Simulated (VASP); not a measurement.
Wanted: the native input for a VASP 6.6.1 run.

| Property | Result |
| --- | --- |
| Task | single point |
| Functional | LDA |
| Potentials or basis | VASP PAW LDA potentials, release 64 (Ba_sv, Ti_sv, O) |
| Cutoff | 600 eV |
| k mesh | 7 × 7 × 3 |
| Occupations | gaussian, width 0.05 eV |
| Spin | no spin polarisation |
| Dipole correction | no |
| Further INCAR settings | ALGO = Normal; EDIFF = 1e-06; NBANDS = 73 |

The structure of BaTiO3 lies in POSCAR:

```
BaTiO3
1.0
    2.7879170996     -1.6096046879     -2.2805008955
    0.0000000000      3.2192093758     -2.2805008955
   12.6089817305      7.2797989964     10.3013713893
Ba Ti O
3 3 9
Direct
    0.9983460818      0.9983460818      0.6093238162
    0.9991677242      0.9991677242      0.1669308467
    0.9987569030      0.9987569030      0.3881273315
    0.4905535406      0.4905535406      0.0582826665
    0.4901427194      0.4901427194      0.2794791512
    0.4897318982      0.4897318982      0.5006756359
    0.5088667655      0.0131247438      0.0542335090
    0.5084559443      0.0127139226      0.2754299937
    0.5080451232      0.0123031015      0.4966264784
    0.0131247438      0.5088667655      0.0542335090
    0.0127139226      0.5084559443      0.2754299937
    0.0123031015      0.5080451232      0.4966264784
    0.5086631042      0.5086631042      0.1638899015
    0.5082522830      0.5082522830      0.3850863862
    0.5078414618      0.5078414618      0.6062828710
```

This cell differs from its parent crystal: the distance across one plane changed.

The input as run:

INCAR

```
PREC = Accurate
ENCUT = 600
EDIFF = 1E-6
ISMEAR = 0
SIGMA = 0.05
LREAL = False
LASPH = True
NELM = 120
ALGO = Normal
ISIF = 2
LWAVE = False
LCHARG = False
GGA = CA
NBANDS = 73
GGA_COMPAT = False
```

KPOINTS

```
regular mesh
0
Gamma
  7 7 3
```

Potentials or basis: VASP PAW LDA potentials, release 64 (Ba_sv, Ti_sv, O).

Launch:

```bash
$ cat potpaw_LDA.64/Ba_sv/POTCAR potpaw_LDA.64/Ti_sv/POTCAR potpaw_LDA.64/O/POTCAR > POTCAR
$ mpirun -np 1 vasp_std > vasp.out
```

Results of the run:

```
Pressure               : -1.7 GPa
Largest force          : 1.390 eV/Å
Band gap on the k mesh : 0.07 eV (least direct gap 0.79 eV)
```

Caveat: the cell differs from its parent crystal (the distance across one plane changed); spin-orbit coupling is left out, which moves the levels of the heavy elements; forces of over 1 eV/Å act on the atoms, so gaps and moduli don't describe the material at rest.

Run time: 49 min on 1 thread of Oxide Virtual Turin-like Processor, on a shared host, peak memory 0.85 GiB.
